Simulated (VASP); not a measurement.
# PrCuAs2 (P-3m1) in VASP: notebook, part 2 of 2

VASP 6.6.1. Earlier steps stand in the parts before.

## Step 3: Relaxation of cell and atoms, PBE

Contents of INCAR:

```
PREC = Accurate ; ENCUT = 600
EDIFF = 1E-7 ; ISMEAR = 0
SIGMA = 0.1 ; LREAL = False
LASPH = True ; NELM = 200
ALGO = Normal ; ISIF = 3
LWAVE = False ; LCHARG = False
GGA = PE ; IBRION = 2
NSW = 100 ; EDIFFG = -0.01
GGA_COMPAT = False ; NELMIN = 4
LMAXMIX = 6
```

Contents of KPOINTS:

```
Automatic mesh
0
Gamma
  12 12 8
```

Contents of POSCAR:

```
PrCuAs2
1.0
    3.8992176845      0.0000000000      0.0000000000
   -1.9496088422      3.3768215697      0.0000000000
    0.0000000000      0.0000000000      6.5516827712
Pr Cu As
1 1 2
Direct
    0.0000000000      0.0000000000      0.5000000000
    0.0000000000      0.0000000000      0.0000000000
    0.3333333333      0.6666666667      0.1892589223
    0.6666666667      0.3333333333      0.8107410777
```

Potentials or basis: VASP PAW PBE potentials, release 64 (Pr_3, Cu, As), 4f in core.

Command:

```sh
cat potpaw_PBE.64/Pr_3/POTCAR potpaw_PBE.64/Cu/POTCAR potpaw_PBE.64/As/POTCAR > POTCAR
mpirun -np 1 vasp_std > vasp.out
```

OUTCAR:

```text
PREC = Accurate
   ENCUT = 600
   EDIFF = 1E-7
   ISMEAR = 0
   LREAL = False
   LASPH = True
   NELM = 200
   ISIF = 3
   GGA = PE
   IBRION = 2
   NSW = 100
   EDIFFG = -0.01
   NELMIN = 4

 ion  position               nearest neighbor table
   1  0.000  0.000  0.500-   3 3.04   4 3.04   4 3.04   3 3.04   4 3.04   3 3.04   2 3.28   2 3.28

   2  0.000  0.000  0.000-   3 2.57   4 2.57   4 2.57   3 2.57   4 2.57   3 2.57   1 3.28   1 3.28

   3  0.333  0.667  0.189-   2 2.57   2 2.57   2 2.57   1 3.04   1 3.04   1 3.04
   4  0.667  0.333  0.811-   2 2.57   2 2.57   2 2.57   1 3.04   1 3.04   1 3.04

  LATTYP: Found a hexagonal cell.
 ALAT       =     3.8992176845
 C/A-ratio  =     1.6802557080

  Lattice vectors:

 A1 = (   3.8992176845,   0.0000000000,   0.0000000000)
 A2 = (  -1.9496088422,   3.3768215697,   0.0000000000)
 A3 = (   0.0000000000,   0.0000000000,   6.5516827712)

Analysis of symmetry for initial positions (statically):
=====================================================================
 Subroutine PRICEL returns:
 Original cell was already a primitive cell.

 Routine SETGRP: Setting up the symmetry group for a
[... 179 lines left out ...]
  --------------------------------------------------------------------------------------
  -------------------------------------------------------------------------------------
  Total        0.2269742      0.2269742      0.4950144      0.0000000      0.0000000     -0.0000000
  in kB        4.2154958      4.2154958      9.1936915      0.0000000      0.0000000     -0.0000000
  external PRESSURE =       5.8748943 kB  Pullay stress =       0.0000000 kB
[... 139 lines left out ...]
--------------------------------------- Ionic step        5  -------------------------------------------

 number of electron      31.9999989 magnetization

 Free energy of the ion-electron system (eV)
  ---------------------------------------------------
  ext. energy  EPLUGINS =         0.00000000
  ---------------------------------------------------
  free energy    TOTEN  =       -19.64600581 eV

  energy without entropy =      -19.63004690  energy(sigma->0) =      -19.63802636

 E-fermi :   4.7380     XC(G=0): -10.4091

 val. band max:        4.7379211480   @ k =   0.4167   0.0000   0.0000
 cond. band min:       4.7434680663   @ k =   0.4167   0.0833   0.1250
 fundamental gap:      0.0055469182
 Fermi energy:         4.7380166433

 k-point     1 :       0.0000    0.0000    0.0000
  band No.  band energies     occupation
      1     -31.1704      2.00000
      2     -13.3837      2.00000
      3     -12.9281      2.00000
      4     -12.9281      2.00000
      5      -7.2652      2.00000
      6      -4.8001      2.00000
[... 541 lines left out ...]
     19       6.7562      0.00000
     20       7.7491      0.00000

 [... further k-points ...]

------------------------ aborting loop because EDIFF is reached ----------------------------------------

  FORCE on cell =-STRESS in cart. coord.  units (eV):
  Direction    XX          YY          ZZ          XY          YZ          ZX
  --------------------------------------------------------------------------------------
  -------------------------------------------------------------------------------------
  Total       -0.0325261     -0.0325261      0.0169174     -0.0000000     -0.0000000      0.0000000
  in kB       -0.5999483     -0.5999483      0.3120446     -0.0000000     -0.0000000      0.0000000
  external PRESSURE =      -0.2959507 kB  Pullay stress =       0.0000000 kB
[... 19 lines left out ...]
  FREE ENERGIE OF THE ION-ELECTRON SYSTEM (eV)
  ---------------------------------------------------
  free  energy   TOTEN  =       -19.6460058126 eV

  energy  without entropy=      -19.6300468976  energy(sigma->0) =      -19.63802636

 reached required accuracy - stopping structural energy minimisation
```

OSZICAR:

```text
N       E                     dE             d eps       ncg     rms          rms(c)
DAV:   1     0.262747051357E+03    0.26275E+03   -0.15564E+04  5244   0.186E+03
DAV:   2     0.154231497490E+01   -0.26120E+03   -0.25223E+03  5336   0.393E+02
DAV:   3    -0.223537280446E+02   -0.23896E+02   -0.21819E+02  8932   0.115E+02
[... 56 lines left out ...]
DAV:   4    -0.196460055705E+02    0.22240E-04   -0.10139E-04  8352   0.146E-01    0.732E-03
DAV:   5    -0.196460053036E+02    0.26690E-06   -0.59483E-06  8288   0.314E-02    0.456E-03
DAV:   6    -0.196460056551E+02   -0.35149E-06   -0.10382E-06  7932   0.829E-03    0.152E-03
DAV:   7    -0.196460058195E+02   -0.16440E-06   -0.10750E-07  3372   0.895E-03    0.384E-04
DAV:   8    -0.196460058126E+02    0.68289E-08   -0.44436E-08  3152   0.456E-03
   5 F= -.19646006E+02 E0= -.19638026E+02  d E =-.606631E-04
```

CONTCAR:

```text
PrCuAs2
   1.00000000000000
     3.9040944722542532    0.0000000000000721   -0.0000000000000000
    -1.9520472360770018    3.3810449917841527    0.0000000000000000
     0.0000000000000000    0.0000000000000000    6.5804723395158717
  Pr              Cu              As
     1     1     2
Direct
     0.0000000000000000    0.0000000000000000    0.5000000000000000
     0.0000000000000000    0.0000000000000000    0.0000000000000000
     0.3333333332999970    0.6666666667000030    0.1893089465628286
     0.6666666667000030    0.3333333332999970    0.8106910534371713

  0.00000000E+00  0.00000000E+00  0.00000000E+00
  0.00000000E+00  0.00000000E+00  0.00000000E+00
  0.00000000E+00  0.00000000E+00  0.00000000E+00
  0.00000000E+00  0.00000000E+00  0.00000000E+00
```

Run time: 11 min. Hardware: 1 thread of Intel Xeon Platinum 8488C (Sapphire Rapids), shared host; peak memory 0.49 GiB.

What came out:

| Item | Value |
| --- | --- |
| Free energy | -19.6460 eV |
| Relaxed volume | 21.72 Å³/atom |
| Relaxed cell | a = 3.904 Å, b = 3.904 Å, c = 6.580 Å, α = 90.00°, β = 90.00°, γ = 120.00° |
| Space group after relaxing (to 0.1 Å) | P-3m1 (No. 164) |
| Energy gained by relaxing | 0.3 meV/atom |
| Ionic steps | 5 |
| Pressure after relaxing | 0.0 GPa |
| Band gap on the k mesh | zero (bands 16 and 17 overlap by 1.77 eV) |

Stress tensor (GPa, compression positive):
```
-0.06  0.00  0.00
 0.00 -0.06  0.00
 0.00  0.00  0.03
```

The path:
```
step  energy change (eV)  largest force (eV/Å)  pressure (GPa)  volume (Å³)
   1              0.0000                0.0004            0.59        86.27
   2             -0.0008                0.0112           -0.36        87.26
   3             -0.0012                0.0070           -0.01        86.87
   4             -0.0012                0.0071           -0.03        86.89
   5             -0.0013                0.0018           -0.03        86.86
```

Final structure:
```cif
data_structure
_symmetry_space_group_name_H-M 'P 1'
_symmetry_Int_Tables_number 1
_cell_length_a 3.9041
_cell_length_b 3.9041
_cell_length_c 6.5805
_cell_angle_alpha 90.000
_cell_angle_beta 90.000
_cell_angle_gamma 120.000
_cell_volume 86.86
loop_
_atom_site_label
_atom_site_type_symbol
_atom_site_fract_x
_atom_site_fract_y
_atom_site_fract_z
_atom_site_occupancy
Pr1 Pr 0.00000 0.00000 0.50000 1
Cu1 Cu 0.00000 0.00000 0.00000 1
As1 As 0.33333 0.66667 0.18931 1
As2 As 0.66667 0.33333 0.81069 1
```

Caveat: spin-orbit coupling is left out, which moves the levels of the heavy elements; the 4f electrons are frozen in the core, so they carry no moment and show no levels. Spin polarisation is off, so any magnetic state and its effect on volume and gap are missing.
